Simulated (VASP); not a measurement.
H13O6F: single point with r2SCAN+D3(BJ)

System: H13O6F.

```
CELL_PARAMETERS angstrom
6.17450 0.00000 0.00000
0.00000 6.17450 0.00000
0.00000 0.00000 6.17450
ATOMIC_POSITIONS crystal
O 0.24847 0.06285 0.58719
O 0.50845 0.34327 0.83109
O 0.45558 0.05218 0.19516
O 0.59381 0.51180 0.31904
O 0.84880 0.57775 0.89573
O 0.27617 0.70610 0.93569
H 0.11023 0.05366 0.50208
H 0.35115 0.06724 0.46057
H 0.42617 0.25000 0.73235
H 0.50435 0.28137 0.97724
H 0.60010 0.03302 0.26805
H 0.43140 0.90950 0.11361
H 0.67698 0.57148 0.20165
H 0.44076 0.50479 0.30080
H 0.99255 0.55985 0.88920
H 0.77017 0.47740 0.80636
H 0.34340 0.57872 0.85735
H 0.28846 0.83241 0.83560
H 0.73028 0.33637 0.37540
F 0.82907 0.19959 0.36623
```

```yaml
Program: VASP 6.6.1
Task: single point
Functional: r2SCAN
Dispersion: D3(BJ)
Potentials_or_basis: VASP PAW PBE potentials, release 64 (O, H, F)
Cutoff: 520 eV
k_mesh: 1 × 1 × 1
Occupations: fermi-dirac, width 0.02 eV
Spin: no spin polarisation
```

The pressure is -1.5 GPa, the largest force is 4.667 eV/Å and the dispersion energy per atom is -0.014 eV.

Forces on the atoms (eV/Å):
```
O   -0.363 -0.099 -1.735
O   -0.352  0.064 -0.255
O    1.166 -1.911 -0.222
O    1.101 -0.246  1.390
O   -4.485  0.989  0.828
O    0.781  0.315 -1.022
H    0.901  0.343  1.186
H   -0.708 -0.326  0.627
H   -0.139 -0.082  0.603
H   -0.123 -0.440 -0.549
H   -0.890  0.426 -0.890
H   -0.070  1.465  0.882
H   -0.247  0.293 -1.103
H   -0.386  0.155 -0.595
H    4.407 -0.388 -0.263
H   -0.090 -0.301  0.031
H    0.035  0.974  0.745
H   -0.392 -1.009  0.304
H    0.424 -1.039 -0.414
F   -0.569  0.818  0.452
```

Stress tensor (GPa, compression positive):
```
 1.12  0.54 -0.42
 0.54 -2.64 -0.22
-0.42 -0.22 -2.87
```

Levels at points of the mesh, in eV from the Fermi level:
```
           k point  band 26  band 27  band 28  band 29  band 30  band 31
(0.00, 0.00, 0.00)    -1.24    -1.15    -0.53     4.58     7.83     8.59
```

It took 98 s on 1 thread of Intel(R) Xeon(R) Platinum 8375C CPU @ 2.90GHz (Ice Lake), on a shared host, peak memory 0.32 GiB.

Caveat: the k points lie up to 1.02 Å⁻¹ apart, too coarse for converged energies, forces and pressures; the PAW data sets were made with another functional, which shifts forces and pressure a little.
